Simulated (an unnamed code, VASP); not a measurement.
Ge2F3 in VASP and in the unnamed code

```
Ge F
1.0
     2.89128   -3.12263    0.00000
     2.89128    3.12263    0.00000
     0.00000    0.00000    8.31668
Ge F
2 3
Direct
  0.00000 0.50000 0.00000
  0.50000 0.00000 0.00000
  0.57469 0.42531 0.50000
  0.42531 0.57469 0.50000
  0.00000 0.00000 0.50000
```

Alike in both runs: task single point; functional PBE; k mesh 4 × 4 × 2; occupations gaussian, width 0.1 eV; no spin polarisation.

|  | VASP | unnamed code |
| --- | --- | --- |
| version | VASP 6.6.1 | unnamed code |
| potentials or method | VASP PAW PBE potentials, release 64 (Ge_d, F) | scalar-relativistic, plane waves, PAW |
| plane-wave cutoff (eV) | 520 | 420 |
| valence electrons in the cell | 49 | 49 |

```csv
,VASP,unnamed code,unnamed code less VASP
gap on the k mesh at the Fermi level (eV),none,none,-
rms of the force components (eV/Å),36.124,30.107,-6.0173
```

Atom by atom the forces differ by 6.017 eV/Å (rms over components). A gap of «none» marks a metal or a gap that the smearing closes.

The k mesh is coarse, so the values compare programs but aren't converged. Noted on VASP's run: the standard files for N, O and F lose accuracy on very short bonds.

Cost of the runs:

- unnamed code: 7.6 s of wall time on 1 thread of an Arm Neoverse V1, started by `dft run input.yaml --threads 1 --pin off --max-ram 2560MiB --backend cpu --events-out ev --progress --plain --runs-dir out`.

Each time is that of a single run on a shared host, so it is rough. A time includes anything else that the run computed. The unnamed code was a development build.
